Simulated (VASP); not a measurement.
# ZnO (P1) in VASP: notebook, part 2 of 2

VASP 6.6.1. The steps go on from the part before.

## Step 3: Single point, r2SCAN

This run uses another cell than the first one, of 11.90 Å³/atom.

The input, POSCAR:

```
ZnO
1.0
    3.2493100000      0.0000000000      0.0000000000
   -1.6246500000      2.8139800000      0.0000000000
    0.0000000000      0.0000000000      5.2057100000
Zn O
2 2
Direct
    0.3324200000      0.6803000000      0.4958100000
    0.6714600000      0.3401200000      0.0058500000
    0.6568700000      0.3352300000      0.3892800000
    0.3302000000      0.6481400000      0.8765900000
```

The input, INCAR.step1:

```
SYSTEM = ZnO
PREC = Accurate
ENCUT = 520
ISMEAR = 0
SIGMA = 0.01
LREAL = .FALSE.
LASPH = .TRUE.
NELM = 80
NBANDS = 26
GGA = PE
ALGO = Normal
EDIFF = 1E-4
LWAVE = .TRUE.
LCHARG = .FALSE.
```

The input, INCAR.step2:

```
SYSTEM = ZnO
PREC = Accurate
ENCUT = 520
EDIFF = 1E-7
ISMEAR = 0
SIGMA = 0.01
LREAL = .FALSE.
LASPH = .TRUE.
NELM = 80
ALGO = Normal
ISIF = 2
LWAVE = .FALSE.
LCHARG = .TRUE.
METAGGA = R2SCAN
LMIXTAU = .TRUE.
LELF = .TRUE.
LVHAR = .TRUE.
NBANDS = 26
ISTART = 1
```

The input, KPOINTS:

```
Automatic mesh
0
G
  6 6 4
  0 0 0
```

Potentials or basis: VASP PAW PBE potentials, release 64 (Zn, O).

Launch:

```sh
cat potpaw_PBE.64/Zn/POTCAR potpaw_PBE.64/O/POTCAR > POTCAR
cp INCAR.step1 INCAR
mpirun -np 1 vasp_std > vasp.out
cp INCAR.step2 INCAR
mpirun -np 1 vasp_std > vasp.out
```

OUTCAR:

```text
SYSTEM = ZnO
   PREC = Accurate
   ENCUT = 520
   EDIFF = 1E-7
   ISMEAR = 0
   LREAL = .FALSE.
   LASPH = .TRUE.
   NELM = 80
   ISIF = 2
   METAGGA = R2SCAN
   ISTART = 1

 ion  position               nearest neighbor table
   1  0.332  0.680  0.496-   3 1.92   3 1.96   3 1.98   4 1.98
   2  0.671  0.340  0.006-   4 1.95   4 1.97   3 2.00   4 2.06
   3  0.657  0.335  0.389-   1 1.92   1 1.96   1 1.98   2 2.00
   4  0.330  0.648  0.877-   2 1.95   2 1.97   1 1.98   2 2.06

  LATTYP: Found a hexagonal cell.
 ALAT       =     3.2493100000
 C/A-ratio  =     1.6020970606

  Lattice vectors:

 A1 = (   3.2493100000,   0.0000000000,   0.0000000000)
 A2 = (  -1.6246500000,   2.8139800000,   0.0000000000)
 A3 = (   0.0000000000,   0.0000000000,   5.2057100000)

Analysis of symmetry for initial positions (statically):
=====================================================================
 Subroutine PRICEL returns:
 Original cell was already a primitive cell.

 Routine SETGRP: Setting up the symmetry group for a
 hexagonal supercell.

 Subroutine GETGRP returns: Found  1 space group operations
 (whereof  1 operations were pure point group operations)
[... 169 lines left out ...]

 val. band max:        0.8526591221   @ k =   0.0000   0.0000   0.0000
 cond. band min:       2.0702106107   @ k =   0.0000   0.0000   0.0000
 fundamental gap:      1.2175514886
 Fermi energy:         0.9121525638

 k-point     1 :       0.0000    0.0000    0.0000
  band No.  band energies     occupation
      1     -18.2692      2.00000
      2     -17.5047      2.00000
      3      -5.0726      2.00000
      4      -5.0219      2.00000
      5      -4.9137      2.00000
      6      -4.8453      2.00000
[... 685 lines left out ...]
     25      14.9072      0.00000
     26      15.4627      0.00000

 [... further k-points ...]

------------------------ aborting loop because EDIFF is reached ----------------------------------------

  FORCE on cell =-STRESS in cart. coord.  units (eV):
  Direction    XX          YY          ZZ          XY          YZ          ZX
  --------------------------------------------------------------------------------------
  -------------------------------------------------------------------------------------
  Total        0.2520099     -0.0915086     -0.0892626     -0.2457919     -0.4218710      0.0618418
  in kB        8.4827397     -3.0802091     -3.0046080     -8.2734392    -14.2003187      2.0816156
  external PRESSURE =       0.7993075 kB  Pullay stress =       0.0000000 kB

 VOLUME and BASIS-vectors are now :
 -----------------------------------------------------------------------------
  energy-cutoff  :      520.00
  volume of cell :       47.60
      direct lattice vectors                 reciprocal lattice vectors
     3.249310000  0.000000000  0.000000000     0.307757647  0.177683730  0.000000000
    -1.624650000  2.813980000  0.000000000     0.000000000  0.355368553  0.000000000
     0.000000000  0.000000000  5.205710000     0.000000000  0.000000000  0.192096755

 POSITION                                       TOTAL-FORCE (eV/Angst)
 -----------------------------------------------------------------------------------
     -0.02511      1.91435      2.58104        -0.067399     -0.330187      0.397589
      1.62921      0.95709      0.03045         0.121016     -0.388845     -0.250299
      1.58974      0.94333      2.02648         0.136434      0.261618     -0.524237
      0.01992      1.82385      4.56327        -0.190052      0.457415      0.376947
 -----------------------------------------------------------------------------------
    total drift:                               -0.029184     -0.019696      0.076740

  FREE ENERGIE OF THE ION-ELECTRON SYSTEM (eV)
  ---------------------------------------------------
  free  energy   TOTEN  =       -36.2663985053 eV

  energy  without entropy=      -36.2663985053  energy(sigma->0) =      -36.26639851
```

It took 5 min on 1 thread of AMD EPYC 7R13 (Zen 3), shared host; peak memory 0.19 GiB.

Results:

- Free energy: -36.2664 eV
- Pressure: 0.1 GPa
- Largest force: 0.622 eV/Å
- Band gap on the k mesh: 1.22 eV

Forces in eV/Å, atoms in the order of the input:
```
Zn  -0.067 -0.330  0.398
Zn   0.121 -0.389 -0.250
O    0.136  0.262 -0.524
O   -0.190  0.457  0.377
```

Stress tensor (GPa, compression positive):
```
 0.85 -0.83  0.21
-0.83 -0.31 -1.42
 0.21 -1.42 -0.30
```

Caveat: the PAW data sets were made with another functional, which shifts forces and pressure a little. r2SCAN opens gaps a little over a GGA but as a rule still falls short of measured ones.

## Step 4: Single point, r2SCAN

This run uses another cell than the first one, of 11.90 Å³/atom.

POSCAR, as its differences from that of step 3:

```diff
@@ -8,3 +8,3 @@
 Direct
-    0.3324200000      0.6803000000      0.4958100000
+    0.3336510306      0.6803000000      0.4958100000
     0.6714600000      0.3401200000      0.0058500000
```

The input, INCAR.step1:

```
SYSTEM = ZnO
ALGO = Normal ; EDIFF = 1E-4
ENCUT = 520 ; GGA = PE
ISMEAR = 0 ; LASPH = .True.
LCHARG = .False. ; LREAL = .False.
LWAVE = .True. ; NBANDS = 26
NELM = 80 ; PREC = Accurate
SIGMA = 0.01
```

The input, INCAR.step2:

```
SYSTEM = ZnO
ALGO = Normal ; EDIFF = 1E-6
ENCUT = 520 ; ISIF = 2
ISMEAR = 0 ; ISTART = 1
LASPH = .True. ; LCHARG = .True.
LELF = .True. ; LMIXTAU = .True.
LREAL = .False. ; LVHAR = .True.
LWAVE = .False. ; METAGGA = R2SCAN
NBANDS = 26 ; NELM = 80
PREC = Accurate ; SIGMA = 0.01
```

The input, KPOINTS:

```
k-points
0
Gamma
  6 6 4
  0 0 0
```

Launch:

```sh
cat potpaw_PBE.64/Zn/POTCAR potpaw_PBE.64/O/POTCAR > POTCAR
cp INCAR.step1 INCAR
mpirun -np 1 vasp_std > vasp.out
cp INCAR.step2 INCAR
mpirun -np 1 vasp_std > vasp.out
```

Run time: 4.3 min. Hardware: 1 thread of AMD EPYC 7R13 (Zen 3), shared host; peak memory 0.19 GiB.

It converged, with:

```yaml
Free_energy: -36.2660 eV
Pressure: 0.1 GPa
Largest_force: 0.622 eV/Å
Band_gap_on_the_k_mesh: 1.22 eV
```

Forces on the atoms (eV/Å):
```
Zn  -0.102 -0.327  0.399
Zn   0.123 -0.389 -0.251
O    0.167  0.259 -0.526
O   -0.189  0.457  0.377
```

Stress tensor (GPa, compression positive):
```
 0.86 -0.94  0.16
-0.94 -0.30 -1.42
 0.16 -1.42 -0.29
```

Levels at points of the mesh, in eV from the valence-band top:
```
           k point  band 14  band 15  band 16  band 17  band 18  band 19  band 20  band 21  band 22  band 23
(0.00, 0.00, 0.00)    -0.82    -0.78    -0.11    -0.01     0.00     1.22     5.82     8.83    13.53    13.72
(0.50, 0.00, 0.00)    -3.57    -2.86    -2.29    -1.29    -0.86     6.35     7.30     8.04     9.26    11.43
(0.00, 0.50, 0.00)    -3.48    -2.86    -2.32    -1.23    -0.85     6.34     7.28     7.95     9.22    11.57
(0.50, 0.50, 0.00)    -3.69    -2.81    -2.34    -1.37    -0.89     6.38     7.24     8.33     9.42    11.05
(0.00, 0.00, 0.50)    -2.16    -0.47    -0.44    -0.36    -0.31     3.79     4.04    10.61    11.04    13.74
(0.50, 0.00, 0.50)    -3.70    -1.65    -1.52    -1.45    -1.24     6.17     6.28     9.02     9.19    11.91
(0.00, 0.50, 0.50)    -3.61    -1.72    -1.51    -1.36    -1.28     6.23     6.29     8.94     9.19    11.82
(0.50, 0.50, 0.50)    -3.73    -1.67    -1.53    -1.43    -1.22     6.08     6.20     9.16     9.31    11.85
```

Caveat: the PAW data sets were made with another functional, which shifts forces and pressure a little. r2SCAN opens gaps a little over a GGA but as a rule still falls short of measured ones.

## Step 5: Single point, r2SCAN

This run uses another cell than the first one, of 11.90 Å³/atom.

POSCAR, as its differences from that of step 4:

```diff
@@ -8,3 +8,3 @@
 Direct
-    0.3336510306      0.6803000000      0.4958100000
+    0.3311889694      0.6803000000      0.4958100000
     0.6714600000      0.3401200000      0.0058500000
```

The input, INCAR.step1:

```
SYSTEM = ZnO
PREC = Accurate ; ENCUT = 520
ISMEAR = 0 ; SIGMA = 0.01
LREAL = .FALSE. ; LASPH = .TRUE.
NELM = 100 ; NBANDS = 26
GGA = PE ; ALGO = Normal
EDIFF = 1E-4 ; LWAVE = .TRUE.
LCHARG = .FALSE.
```

The input, INCAR.step2:

```
SYSTEM = ZnO
PREC = Accurate ; ENCUT = 520
EDIFF = 1E-6 ; ISMEAR = 0
SIGMA = 0.01 ; LREAL = .FALSE.
LASPH = .TRUE. ; NELM = 100
ALGO = Normal ; ISIF = 2
LWAVE = .FALSE. ; LCHARG = .FALSE.
METAGGA = R2SCAN ; LMIXTAU = .TRUE.
NBANDS = 26 ; ISTART = 1
```

The input, KPOINTS:

```
Automatic mesh
0
G
  6 6 4
  0 0 0
```

Launch:

```sh
cat potpaw_PBE.64/Zn/POTCAR potpaw_PBE.64/O/POTCAR > POTCAR
cp INCAR.step1 INCAR
mpirun -np 1 vasp_std > vasp.out
cp INCAR.step2 INCAR
mpirun -np 1 vasp_std > vasp.out
```

Wall time 4.4 min (1 thread of AMD EPYC 7R13 (Zen 3), shared host); peak memory 0.19 GiB.

The run converged. Its results:

```
Free energy            : -36.2666 eV
Pressure               : 0.1 GPa
Largest force          : 0.623 eV/Å
Band gap on the k mesh : 1.22 eV
```

Forces on the atoms (eV/Å):
```
Zn  -0.031 -0.333  0.396
Zn   0.118 -0.389 -0.250
O    0.105  0.263 -0.523
O   -0.192  0.458  0.377
```

Stress tensor (GPa, compression positive):
```
 0.85 -0.71  0.25
-0.71 -0.30 -1.42
 0.25 -1.42 -0.30
```

Levels at points of the mesh, in eV from the valence-band top:
```csv
k point,band 16,band 17,band 18,band 19,band 20,band 21
"(0.00, 0.00, 0.00)",-0.11,-0.01,0.00,1.22,5.82,8.83
"(0.50, 0.00, 0.00)",-2.30,-1.30,-0.86,6.35,7.30,8.04
"(0.00, 0.50, 0.00)",-2.32,-1.23,-0.85,6.34,7.28,7.95
"(0.50, 0.50, 0.00)",-2.33,-1.36,-0.88,6.38,7.23,8.33
"(0.00, 0.00, 0.50)",-0.44,-0.36,-0.31,3.79,4.04,10.61
"(0.50, 0.00, 0.50)",-1.52,-1.45,-1.25,6.17,6.27,9.02
"(0.00, 0.50, 0.50)",-1.51,-1.36,-1.28,6.23,6.29,8.94
"(0.50, 0.50, 0.50)",-1.53,-1.43,-1.21,6.08,6.20,9.16
```

Caveat: the PAW data sets were made with another functional, which shifts forces and pressure a little.
